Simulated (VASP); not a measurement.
# BN (R3m) in VASP: single point with PBEsol

Aim: the single point of BN with PBEsol.

Everything below comes from runs of VASP 6.6.1. Logs are shortened: lines on timing, memory, paths and dates and some standing lists are left out, and cuts for length are marked.

### 1 The cell of the first run

The structure is trigonal, space group R3m (No. 160). Conventional cell: a = 2.502 Å, b = 2.502 Å, c = 10.119 Å, α = 90.00°, β = 90.00°, γ = 120.00°. Within 1.9 Å of B (site symmetry 3m) lie 3 N at 1.44 Å. Within 1.9 Å of N (site symmetry 3m) lie 3 B at 1.44 Å.

### 2 Single point, PBEsol

Contents of INCAR:

```
SYSTEM = BN
ALGO     = Normal         ! electronic algorithm
EDIFF    = 1E-6           ! SCF threshold, eV
ENCUT    = 600            ! plane-wave cutoff, eV
GGA      = PS             ! functional
GGA_COMPAT= .FALSE.      
ISIF     = 2              ! what is computed and relaxed
ISMEAR   = 0              ! smearing method
LASPH    = .TRUE.         ! aspherical terms in the spheres
LCHARG   = .TRUE.         ! write CHGCAR
LELF     = .TRUE.         ! ELF
LREAL    = .FALSE.        ! projectors in reciprocal space
LVHAR    = .TRUE.       
LWAVE    = .FALSE.        ! write WAVECAR
NBANDS   = 11             ! bands
NELM     = 120            ! most SCF steps
PREC     = Accurate       ! precision mode
SIGMA    = 0.01           ! smearing width, eV
```

Contents of KPOINTS:

```
k-points
0
G
  6 6 6
  0 0 0
```

Contents of POSCAR:

```
BN
1.0
    1.2511220000      0.7223350000      3.3729340000
   -1.2511220000      0.7223350000      3.3729340000
    0.0000000000     -1.4446710000      3.3729340000
B N
1 1
Direct
    0.9996710000      0.9996710000      0.9996710000
    0.3327620000      0.3327620000      0.3327620000
```

Potentials or basis: VASP PAW PBE potentials, release 64 (B, N).

Started as:

```console
$ cat potpaw_PBE.64/B/POTCAR potpaw_PBE.64/N/POTCAR > POTCAR
$ mpirun -np 1 vasp_std > vasp.out
```

OUTCAR:

```text
SYSTEM = BN
   EDIFF = 1E-6
   ENCUT = 600
   GGA = PS
   ISIF = 2
   ISMEAR = 0
   LASPH = .TRUE.
   LREAL = .FALSE.
   NELM = 120
   PREC = Accurate

 ion  position               nearest neighbor table
   1  1.000  1.000  1.000-   2 1.44   2 1.44   2 1.44
   2  0.333  0.333  0.333-   1 1.44   1 1.44   1 1.44

  LATTYP: Found a trigonal (rhomboedric) cell.
 ALAT       =     3.6692993717
 COS(alpha) =     0.7674785490

  Lattice vectors:

 A1 = (   1.2511220000,   0.7223350000,   3.3729340000)
 A2 = (  -1.2511220000,   0.7223350000,   3.3729340000)
 A3 = (   0.0000000000,  -1.4446710000,   3.3729340000)

Analysis of symmetry for initial positions (statically):
=====================================================================
 Subroutine PRICEL returns:
 Original cell was already a primitive cell.

 Routine SETGRP: Setting up the symmetry group for a
 trigonal (rhombohedral) supercell.

 Subroutine GETGRP returns: Found  6 space group operations
 (whereof  6 operations were pure point group operations)
 out of a pool of 12 trial point group operations.

The static configuration has the point symmetry C_3v.

Analysis of symmetry for dynamics (positions and initial velocities):
=====================================================================
 Subroutine PRICEL returns:
 Original cell was already a primitive cell.

 Routine SETGRP: Setting up the symmetry group for a
 trigonal (rhombohedral) supercell.

 Subroutine GETGRP returns: Found  6 space group operations
 (whereof  6 operations were pure point group operations)
 out of a pool of 12 trial point group operations.

The dynamic configuration has the point symmetry C_3v.

 Subroutine INISYM returns: Found  6 space group operations
 (whereof  6 operations are pure point group operations),
 and found     1 'primitive' translations

----------------------------------------------------------------------------------------

                                     Primitive cell

  volume of cell :      18.2893

  direct lattice vectors                    reciprocal lattice vectors
     1.251122000  0.722335000  3.372934000     0.399641282  0.230733094  0.098825951
    -1.251122000  0.722335000  3.372934000    -0.399641282  0.230733094  0.098825951
     0.000000000 -1.444671000  3.372934000     0.000000000 -0.461466189  0.098825883

  length of vectors
     3.669299372  3.669299372  3.669299397     0.471929533  0.471929533  0.471929654

  position of ions in fractional coordinates (direct lattice)
     0.999671000  0.999671000  0.999671000
     0.332762000  0.332762000  0.332762000

  ion indices of the primitive-cell ions
   primitive index   ion index
                 1           1
                 2           2

----------------------------------------------------------------------------------------

 KPOINTS: k-points

Automatic generation of k-mesh.
 Grid dimensions read from file:
 generate k-points for:    6    6    6

 Generating k-lattice:

  Cartesian coordinates                     Fractional coordinates (reciprocal lattice)
     0.066606880  0.038455516  0.016470992     0.166666667  0.000000000  0.000000000
    -0.066606880  0.038455516  0.016470992     0.000000000  0.166666667  0.000000000
     0.000000000 -0.076911031  0.016470980     0.000000000  0.000000000  0.166666667

  Length of vectors
     0.078654922  0.078654922  0.078654942

  Shift w.r.t. Gamma in fractional coordinates (k-lattice)
     0.000000000  0.000000000  0.000000000

 Subroutine IBZKPT returns following result:
 ===========================================

 Found     32 irreducible k-points:

 Following reciprocal coordinates:
            Coordinates               Weight
  0.000000  0.000000  0.000000      1.000000
  0.166667  0.000000 -0.000000      6.000000
  0.333333  0.000000 -0.000000      6.000000
  0.500000 -0.000000  0.000000      3.000000
  0.166667  0.166667  0.000000      6.000000
  0.333333  0.166667  0.000000     12.000000
[... 16 lines left out ...]
  0.500000  0.500000  0.166667      6.000000
 -0.333333  0.500000  0.166667     12.000000
 [... further k-points ...]
   k-points           NKPTS =     32   k-points in BZ     NKDIM =     32   number of bands    NBANDS=     11
   number of dos      NEDOS =    301   number of ions     NIONS =      2
   total plane-waves  NPLWV =  27000
   dimension x,y,z NGX =    30 NGY =   30 NGZ =   30
   dimension x,y,z NGXF=    60 NGYF=   60 NGZF=   60
   ions per type =               1   1
   NGX,Y,Z   is equivalent  to a cutoff of  13.59, 13.59, 13.59 a.u.
   NGXF,Y,Z  is equivalent  to a cutoff of  27.18, 27.18, 27.18 a.u.
 SYSTEM =  BN
   PREC   = accura    normal or accurate (medium, high low for compatibility)
   ISTART =      0    job   : 0-new  1-cont  2-samecut
   ICHARG =      2    charge: 1-file 2-atom 10-const
   ISPIN  =      1    spin polarized calculation?
   LNONCOLLINEAR =      F non collinear calculations
   LSORBIT =      F    spin-orbit coupling
   LASPH  =      T    aspherical Exc in radial PAW
   ENCUT  =  600.0 eV  44.10 Ry    6.64 a.u.   7.33  7.33  7.33*2*pi/ulx,y,z
   NELM   =    120;   NELMIN=  2; NELMDL= -5     # of ELM steps
   EDIFF  = 0.1E-05   stopping-criterion for ELM
   LREAL  =      F    real-space projection
   EDIFFG = 0.1E-04   stopping-criterion for IOM
   NSW    =      0    number of steps for IOM
   IBRION =     -1    ionic relax: 0-MD 1-quasi-New 2-CG
   NFREE  =      0    steps in history (QN), initial steepest desc. (CG)
   ISIF   =      2    stress and relaxation
   ISYM   =      2    0-nonsym 1-usesym 2-fastsym
   POTIM  = 0.5000    time-step for ionic-motion
   TEBEG  =    0.0;   TEEND  =   0.0 temperature during run
   PSTRESS=    0.0 pullay stress
   NELECT =       8.0000    total number of electrons
   NUPDOWN=      -1.0000    fix difference up-down
   EMIN   =  10.00;   EMAX   =-10.00  energy-range for DOS
   EFERMI =   0.00;   METHOD = LEGACY
   ISMEAR =     0;   SIGMA  =   0.01  broadening in eV -4-tet -1-fermi 0-gaus
   EFERMI_NEDOS =   21; number of points for ismear=-14 and -15
   IALGO  =     38    algorithm
   IMIX   =      4    mixing-type and parameters
     AMIX     =   0.40;   BMIX     =  1.00
     AMIX_MAG =   1.60;   BMIX_MAG =  1.00
  volume/ion in A,a.u.               =       9.14        61.71
  Fermi-wavevector in a.u.,A,eV,Ry     =   1.242717  2.348395 21.012102  1.544346
  Thomas-Fermi vector in A             =   2.377059
   LORBIT       =      0    0 simple, 1 ext, 2 COOP (PROOUT), +10 PAW based schemes
   GGA     = PS    functional components
   LHFCALC =     F    Hartree Fock is set to
   AEXX    =    0.0000 exact exchange contribution
   IVDW    =     0    specifies the selected vdW correction
   LEPSILON=     F    determine dielectric tensor
   LRPA    =     F    only Hartree local field effects (RPA)
 non-spin polarized calculation
 Gauss-broadening in eV      SIGMA  =   0.01
  energy-cutoff  :      600.00
  volume of cell :       18.29
 maximum number of plane-waves:       620
 NGX is ok and might be reduce to    30
   NGX = 15   NGY = 15   NGZ = 15

 number of electron       8.0000000 magnetization

 Free energy of the ion-electron system (eV)
  ---------------------------------------------------
  ext. energy  EPLUGINS =         0.00000000
  ---------------------------------------------------
  free energy    TOTEN  =       -18.28758863 eV

  energy without entropy =      -18.28758863  energy(sigma->0) =      -18.28758863

 E-fermi :   2.1194     XC(G=0): -10.2084

 val. band max:        2.0483738338   @ k =  -0.3333   0.3333   0.0000
 cond. band min:       6.2263915839   @ k =   0.5000   0.5000   0.0000
 fundamental gap:      4.1780177501
 Fermi energy:         2.1193835211

 k-point     1 :       0.0000    0.0000    0.0000
  band No.  band energies     occupation
      1     -15.6882      2.00000
      2      -2.1559      2.00000
      3       0.7883      2.00000
      4       0.7883      2.00000
      5       7.0183      0.00000
      6      13.6897      0.00000
      7      13.6897      0.00000
      8      15.1658      0.00000
      9      16.7699      0.00000
     10      27.7331      0.00000
     11      29.7587      0.00000

 k-point     2 :       0.1667    0.0000   -0.0000
  band No.  band energies     occupation
      1     -15.1420      2.00000
      2      -1.5739      2.00000
      3      -1.2011      2.00000
      4      -0.1017      2.00000
      5       8.0449      0.00000
      6      13.3543      0.00000
      7      13.5334      0.00000
      8      15.9018      0.00000
      9      18.2566      0.00000
     10      25.0510      0.00000
     11      27.4249      0.00000

 k-point     3 :       0.3333    0.0000   -0.0000
  band No.  band energies     occupation
      1     -13.6704      2.00000
      2      -4.8262      2.00000
      3      -1.4587      2.00000
      4       0.0670      2.00000
      5       9.3011      0.00000
      6      10.8775      0.00000
      7      13.4629      0.00000
      8      19.2931      0.00000
      9      20.7547      0.00000
     10      22.0759      0.00000
     11      24.6422      0.00000

 k-point     4 :       0.5000   -0.0000    0.0000
  band No.  band energies     occupation
      1     -12.4681      2.00000
      2      -6.8938      2.00000
      3      -2.0118      2.00000
      4       1.4458      2.00000
      5       7.2620      0.00000
      6      11.9060      0.00000
      7      14.9159      0.00000
      8      16.8989      0.00000
      9      21.8183      0.00000
     10      23.6937      0.00000
     11      24.0267      0.00000
[... 239 lines left out ...]
 k-point    22 :      -0.1667    0.3333    0.1667
  band No.  band energies     occupation
      1     -12.5686      2.00000
      2      -5.9747      2.00000
      3      -3.2256      2.00000
      4       1.3248      2.00000
      5       7.3743      0.00000
      6      12.6313      0.00000
      7      15.0668      0.00000
      8      17.2424      0.00000
      9      20.1328      0.00000
     10      23.8696      0.00000
     11      25.0658      0.00000

 k-point    23 :       0.5000    0.5000    0.1667
  band No.  band energies     occupation
      1     -13.5216      2.00000
      2      -4.7590      2.00000
      3      -1.5086      2.00000
      4      -1.1549      2.00000
      5       8.8687      0.00000
      6      12.2390      0.00000
      7      15.6998      0.00000
      8      19.4518      0.00000
      9      20.6345      0.00000
     10      22.2137      0.00000
     11      27.4702      0.00000

 k-point    24 :      -0.3333    0.5000    0.1667
  band No.  band energies     occupation
      1     -12.4715      2.00000
      2      -5.9692      2.00000
      3      -3.2535      2.00000
      4       0.4729      2.00000
      5       7.3675      0.00000
      6      14.0213      0.00000
      7      15.7602      0.00000
      8      18.1373      0.00000
      9      21.3885      0.00000
     10      22.8748      0.00000
     11      24.6961      0.00000

 [... further k-points ...]
[... 5 lines left out ...]
  --------------------------------------------------------------------------------------
  -------------------------------------------------------------------------------------
  Total        0.1302100      0.1302099      0.0274420      0.0000000     -0.0000000      0.0000000
  in kB       11.4066305     11.4066214      2.4039642      0.0000000     -0.0000002      0.0000000
  external PRESSURE =       8.4057387 kB  Pullay stress =       0.0000000 kB

 VOLUME and BASIS-vectors are now :
 -----------------------------------------------------------------------------
  energy-cutoff  :      600.00
  volume of cell :       18.29
      direct lattice vectors                 reciprocal lattice vectors
     1.251122000  0.722335000  3.372934000     0.399641282  0.230733094  0.098825951
    -1.251122000  0.722335000  3.372934000    -0.399641282  0.230733094  0.098825951
     0.000000000 -1.444671000  3.372934000     0.000000000 -0.461466189  0.098825883

 POSITION                                       TOTAL-FORCE (eV/Angst)
 -----------------------------------------------------------------------------------
      0.00000     -0.00000     10.11547         0.000000      0.000000     -0.002662
      0.00000     -0.00000      3.36715         0.000000     -0.000000      0.002662
 -----------------------------------------------------------------------------------
    total drift:                               -0.000000      0.000022      0.000055

  FREE ENERGIE OF THE ION-ELECTRON SYSTEM (eV)
  ---------------------------------------------------
  free  energy   TOTEN  =       -18.2875886306 eV

  energy  without entropy=      -18.2875886306  energy(sigma->0) =      -18.28758863
```

Wall time 26 s (1 thread of Intel Xeon 8259CL, shared host); peak memory 0.16 GiB.

Results:

| Item | Value |
| --- | --- |
| Free energy | -18.2876 eV |
| Pressure | 0.8 GPa |
| Band gap on the k mesh | 4.18 eV, indirect (least direct gap 4.63 eV) |

Forces in eV/Å, atoms in the order of the input:
```
B    0.000  0.000 -0.003
N    0.000  0.000  0.003
```

Caveat: the k points lie up to 0.49 Å⁻¹ apart; the PAW data sets were made with another functional, which shifts forces and pressure a little. A k mesh can miss the band edges.
